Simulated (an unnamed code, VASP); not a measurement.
# Two plane-wave programs on RuS

```
Ru S
1.0
     0.00000    2.41555    2.41555
     2.41555    0.00000    2.41555
     2.41555    2.41555    0.00000
Ru S
1 1
Cartesian
  2.4155 2.4155 2.4155
  0.0000 0.0000 0.0000
```

Alike in both runs: task single point; functional r2SCAN; k mesh 12 × 12 × 12; occupations gaussian, width 0.05 eV; no spin polarisation.

|  | VASP | unnamed code |
| --- | --- | --- |
| version | VASP 6.6.1 | unnamed code |
| potentials or method | VASP PAW PBE potentials, release 64 (Ru_pv, S) | scalar-relativistic, plane waves, PAW |
| plane-wave cutoff (eV) | 520 | 500 |
| valence electrons in the cell | 20 | 22 |

The unnamed code gave:

* gap on the k mesh at the Fermi level (eV): none
* pressure (GPa): 7.9

Task: What did VASP give for the same quantities?

Result: gap on the k mesh at the Fermi level (eV): none; pressure (GPa): 8.1.

VASP's potentials were made for PBE, not for r2SCAN. A gap of «none» marks a metal or a gap that the smearing closes. With one functional, cell and mesh, what is left measures potentials, basis and numerics. VASP's potentials hold 20 valence electrons a cell and the unnamed code's 22, so a difference there can come from the potentials and not from the codes.

Run times:

|  | VASP | unnamed code |
| --- | --- | --- |
| wall time | not given | 2.3 s |
| run on | 1 core | 2 threads |
| processor | Intel Xeon Platinum 8259CL (Skylake/Cascade Lake) | Arm Neoverse V2 |
| launch command | `mpirun -np 1 vasp_std > vasp.out` | `dft run input.yaml --threads 2 --pin off --max-ram 2662MiB --backend cpu --events-out ev --progress --plain --runs-dir out` |

Each run was timed once on a host shared with other jobs, which can slow it. A run may also have computed things that aren't shown. The unnamed code was a development build.
